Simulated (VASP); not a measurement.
A run of VASP 6.6.1:

Contents of INCAR:

```
PREC = Accurate ; ENCUT = 600
EDIFF = 1E-6 ; ISMEAR = 0
SIGMA = 0.15 ; LREAL = F
LASPH = T ; NELM = 120
ALGO = Normal ; ISIF = 2
LWAVE = F ; LCHARG = F
GGA = PE ; NBANDS = 22
GGA_COMPAT = F
```

KPOINTS

```
regular mesh
0
Gamma
  4 4 4
```

File POSCAR:

```
MgSnO2
1.0
    3.0856518851     -3.2650283848      0.0000000000
    3.0856518851      3.2650283848      0.0000000000
    0.0000000000      0.0000000000      3.4939432361
Mg Sn O
1 1 2
Direct
    0.5000000000      0.5000000000      0.0000000000
    0.0000000000      0.0000000000      0.5000000000
    0.7928864337      0.2071135663      0.0000000000
    0.2071135663      0.7928864337      0.0000000000
```

Potentials or basis: VASP PAW PBE potentials, release 64 (Mg, Sn_d, O).

Launch:

```sh
$ cat potpaw_PBE.64/Mg/POTCAR potpaw_PBE.64/Sn_d/POTCAR potpaw_PBE.64/O/POTCAR > POTCAR
$ mpirun -np 1 vasp_std > vasp.out
```

Hardware: 1 thread of Intel Xeon 8481C, with other jobs on the host.

**Question.** How long does it take, and how much memory?

**Answer.** It took 27 s on 1 thread of Intel Xeon 8481C (shared host), peak memory 0.2 GiB. Counts: scf iterations 13, k points 21.
